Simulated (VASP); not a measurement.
Write the native input for VASP 6.6.1 that does the following.

* Task: relaxation of cell and atoms
* Functional: PBEsol
* Potentials or basis: VASP PAW PBE potentials, release 64 (Cu)
* Cutoff: 600 eV
* k mesh: 18 × 18 × 6
* Occupations: gaussian, width 0.1 eV
* Spin: no spin polarisation
* Dipole correction: no
* Further INCAR settings: ALGO = Fast; EDIFF = 1e-07; IBRION = 2; EDIFFG = -0.005; NSW = 100; ISIF = 3

The structure of Cu lies in POSCAR:

```
Cu
1.0
    2.5307640267      0.0000000000      0.0000000000
   -1.2653820134      2.1917059381      0.0000000000
    0.0000000000      0.0000000000      8.2618150800
Cu
4
Direct
    0.0000000000      0.0000000000      0.0000000000
    0.3333333300      0.6666666700      0.2500000000
    0.0000000000      0.0000000000      0.5000000000
    0.6666666700      0.3333333300      0.7500000000
```

This isn't the form of Cu at room conditions, which is fcc.

One way to write it, as run:

INCAR

```
SYSTEM = Cu
PREC = Accurate
ENCUT = 600
EDIFF = 1E-7
ISMEAR = 0
SIGMA = 0.1
LREAL = .False.
LASPH = .True.
NELM = 80
ALGO = Fast
ISIF = 3
LWAVE = .False.
LCHARG = .False.
GGA = PS
IBRION = 2
NSW = 100
EDIFFG = -0.005
```

KPOINTS

```
regular mesh
0
Gamma
  18 18 6
  0 0 0
```

Potentials or basis: VASP PAW PBE potentials, release 64 (Cu).

Launch:

```console
$ cat potpaw_PBE.64/Cu/POTCAR > POTCAR
$ mpirun -np 1 vasp_std > vasp.out
```

Results of the run:

* Relaxed volume: 11.38 Å³/atom
* Relaxed cell: a = 2.524 Å, b = 2.524 Å, c = 8.247 Å, α = 90.00°, β = 90.00°, γ = 120.00°
* Space group after relaxing (to 0.1 Å): P6_3/mmc (No. 194)
* Energy gained by relaxing: 0.3 meV/atom
* Ionic steps: 7
* Pressure after relaxing: -0.1 GPa
* Band gap on the k mesh: zero (bands 22 and 23 overlap by 5.24 eV)

Caveat: the PAW data sets were made with another functional, which shifts forces and pressure a little.

Run time: 7.1 min on 1 thread of Intel(R) Xeon(R) 6975P-C (Granite Rapids), with other jobs on the host, peak memory 0.28 GiB.
